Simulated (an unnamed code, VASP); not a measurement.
**One calculation of ZnSi3N, two programs**

```xyz
5
Lattice="4.1781 0.0000 0.0000 -2.0890 3.6183 0.0000 0.0000 0.0000 4.9216" Properties=species:S:1:pos:R:3 pbc="T T T"
Zn    2.0890    1.2061    0.0000
Si    0.0000    2.4122    2.4608
Si    0.0000    2.4122    0.0000
Si    0.0000    0.0000    2.4608
N     2.0890    1.2061    2.4608
```

Alike in both runs: functional PBE; k mesh 12 × 12 × 8; occupations gaussian, width 0.1 eV; no spin polarisation.

The unnamed code relaxed the structure, and its values are those at the end. VASP's run is a single point on that final structure, the one shown.

```csv
,VASP,unnamed code
version,VASP 6.6.1,unnamed code
potentials or method,"VASP PAW PBE potentials, release 64 (Zn, Si, N)","scalar-relativistic, plane waves, PAW"
plane-wave cutoff (eV),520,420
valence electrons in the cell,29,29
```

|  | VASP | unnamed code | unnamed code less VASP |
| --- | --- | --- | --- |
| gap on the k mesh at the Fermi level (eV) | none | none | - |
| pressure (GPa) | 0.0 | 0.0 | -0.04 |

A gap of «none» marks a metal or a gap that the smearing closes. With one functional, cell and mesh, what is left measures potentials, basis and numerics.

Cost of the runs:

|  | unnamed code | VASP |
| --- | --- | --- |
| wall time | 145 s | not given |
| run on | 1 thread | 1 core |
| processor | Intel Xeon at 2.7 GHz | Intel Xeon 6975P-C (Granite Rapids) |
| launch command | `dft run input.yaml --threads 1 --pin off --max-ram 2560MiB --backend cpu --events-out ev --progress --plain --runs-dir out` | `mpirun -np 1 vasp_std > vasp.out` |

Each time is that of a single run on a host shared with other jobs, which can slow it. The unnamed code's time covers its whole relaxation, of 9 steps. The unnamed code was a development build. These times show the scale of the cost.
